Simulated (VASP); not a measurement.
Write the native input for VASP 6.6.1 that does the following.

```
Task                   : single point
Functional             : r2SCAN
Potentials or basis    : VASP PAW PBE potentials, release 64 (Cr_pv, Se, Te)
Cutoff                 : 520 eV
k mesh                 : 12 × 12 × 1
Occupations            : fermi-dirac, width 0.02 eV
Spin                   : no spin polarisation
Dipole correction      : yes
Further INCAR settings : ALGO = Normal; EDIFF = 1e-06; NBANDS = 19
```

CrTeSe, a slab with vacuum:

```
Cr Se Te
1.0
     3.35154    0.00000    0.00000
    -1.67577    2.90252    0.00000
     0.00000    0.00000   30.75283
Cr Se Te
1 1 1
Direct
  0.33333 0.66667 0.29549
  0.66667 0.33333 0.34386
  0.66667 0.33333 0.23861
```

These files were run (other wordings do the same):

POSCAR

```
CrTeSe
1.0
    3.3515375531      0.0000000000      0.0000000000
   -1.6757687765      2.9025166627      0.0000000000
    0.0000000000      0.0000000000     30.7528300408
Cr Se Te
1 1 1
Direct
    0.3333333333      0.6666666667      0.2954920676
    0.6666666667      0.3333333333      0.3438641267
    0.6666666667      0.3333333333      0.2386117834
```

INCAR.step1

```
SYSTEM = CrTeSe
ALGO = Normal
DIPOL = 0.5 0.5 0.293
EDIFF = 1E-4
ENCUT = 520
GGA = PE
IDIPOL = 3
ISMEAR = -1
LASPH = .TRUE.
LCHARG = .FALSE.
LDIPOL = .TRUE.
LREAL = .FALSE.
LWAVE = .TRUE.
NBANDS = 19
NELM = 100
PREC = Accurate
SIGMA = 0.02
```

INCAR.step2

```
SYSTEM = CrTeSe
ALGO = Normal
DIPOL = 0.5 0.5 0.293
EDIFF = 1E-6
ENCUT = 520
IDIPOL = 3
ISIF = 2
ISMEAR = -1
ISTART = 1
LASPH = .TRUE.
LCHARG = .TRUE.
LDIPOL = .TRUE.
LELF = .TRUE.
LMIXTAU = .TRUE.
LREAL = .FALSE.
LVACPOTAV = .TRUE.
LVHAR = .TRUE.
LWAVE = .FALSE.
METAGGA = R2SCAN
NBANDS = 19
NELM = 100
PREC = Accurate
SIGMA = 0.02
```

KPOINTS

```
k-points
0
G
  12 12 1
  0 0 0
```

Potentials or basis: VASP PAW PBE potentials, release 64 (Cr_pv, Se, Te).

The run is started by

```bash
$ cat potpaw_PBE.64/Cr_pv/POTCAR potpaw_PBE.64/Se/POTCAR potpaw_PBE.64/Te/POTCAR > POTCAR
$ cp INCAR.step1 INCAR
$ mpirun -np 1 vasp_std > vasp.out
$ cp INCAR.step2 INCAR
$ mpirun -np 1 vasp_std > vasp.out
```

Results of the run:

```json
{
 "Largest force": "0.006 eV/Å",
 "Band gap on the k mesh": "0.59 eV (least direct gap 0.66 eV)",
 "Ionisation potential of the upper face": "5.62 eV"
}
```

Caveat: semilocal functionals underestimate gaps, and a narrow one can read as zero; the PAW data sets were made with another functional, which shifts forces and pressure a little; spin-orbit coupling is left out, which moves the levels of the heavy elements.

It took 22 min on 1 thread of Oxide Virtual Turin-like Processor (shared host), peak memory 0.54 GiB.
